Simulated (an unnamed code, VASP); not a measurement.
# One calculation of Ga3P2, two programs

```
CELL_PARAMETERS angstrom
4.17002 0.00000 0.00000
-2.08501 3.61134 0.00000
0.00000 0.00000 6.63629
ATOMIC_POSITIONS crystal
Ga 0.00000 0.00000 0.00000
Ga 0.33333 0.66667 0.64659
Ga 0.66667 0.33333 0.35341
P 0.33333 0.66667 0.25472
P 0.66667 0.33333 0.74528
```

Alike in both runs: functional PBE; k mesh 6 × 6 × 4; occupations gaussian, width 0.1 eV; no spin polarisation.

The unnamed code relaxed the structure, and its values are those at the end. VASP's run is a single point on that final structure, the one shown.

|  | VASP | unnamed code |
| --- | --- | --- |
| version | VASP 6.6.1 | unnamed code |
| potentials or method | VASP PAW PBE potentials, release 64 (Ga_d, P) | scalar-relativistic, plane waves, PAW |
| plane-wave cutoff (eV) | 520 | 420 |
| valence electrons in the cell | 49 | 49 |

The unnamed code gave:

| Property | Result |
| --- | --- |
| gap on the k mesh at the Fermi level (eV) | none |
| pressure (GPa) | 0.1 |

**Question.** What did VASP give for the same quantities?

**Answer.** gap on the k mesh at the Fermi level (eV): none; pressure (GPa): 0.2.

A gap of «none» marks a metal or a gap that the smearing closes.

Time and hardware:

- unnamed code: 18 s of wall time on 1 thread of an Intel Xeon 6975P-C (Granite Rapids), started by `dft run input.yaml --threads 1 --pin off --max-ram 2560MiB --backend cpu --events-out ev --progress --plain --runs-dir out`.

Each run was timed once on a host shared with other jobs, which can slow it. The unnamed code's time covers its whole relaxation, of 5 steps. The unnamed code was a development build. These times show the scale of the cost.
